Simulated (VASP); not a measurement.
A run of VASP 6.6.1 is set up as follows.

INCAR

```
PREC     = Accurate       # precision mode
ENCUT    = 400            # plane-wave cutoff, eV
EDIFF    = 1E-6           # SCF threshold, eV
ISMEAR   = 0              # smearing method
SIGMA    = 0.01           # smearing width, eV
LREAL    = False          # projectors in reciprocal space
LASPH    = True           # aspherical terms in the spheres
NELM     = 120            # most SCF steps
ALGO     = Normal         # electronic algorithm
ISIF     = 2              # what is computed and relaxed
LWAVE    = False          # write WAVECAR
LCHARG   = False          # write CHGCAR
LDIPOL   = True         
IDIPOL   = 3            
DIPOL    = 0.5 0.5 0.500
GGA      = PE             # functional
IVDW     = 12             # dispersion correction
NBANDS   = 16             # bands
GGA_COMPAT= False        
NELMDL   = -8
```

KPOINTS

```
Automatic mesh
0
Gamma
  9 9 1
```

POSCAR

```
InAs
1.0
    4.3420000000      0.0000000000      0.0000000000
   -2.1710000000      3.7602823032      0.0000000000
    0.0000000000      0.0000000000     28.0000000000
In As
1 1
Direct
    0.3333333333      0.6666666667      0.5102500000
    0.6666666667      0.3333333333      0.4897500000
```

Potentials or basis: VASP PAW PBE potentials, release 64 (In_d, As).

The run is started by

```console
$ cat potpaw_PBE.64/In_d/POTCAR potpaw_PBE.64/As/POTCAR > POTCAR
$ mpirun -np 1 vasp_std > vasp.out
```

Estimate the band gap on the k mesh.

0.64 eV (least direct gap 0.76 eV).

What does it give for the largest force?

0.198 eV/Å.

What does it give for the dispersion energy per atom?

-0.133 eV.

Forces in eV/Å, atoms in the order of the input:
```
In   0.000  0.000  0.198
As   0.000  0.000 -0.198
```

Caveat: spin-orbit coupling is left out, which moves the levels of the heavy elements.

Cost: the PBE+D3(BJ) single point behind this (2 atoms in its input) took 71 s of wall time on one MPI rank of Intel Xeon 6975P-C (Granite Rapids). The host was shared, so the time is rough.
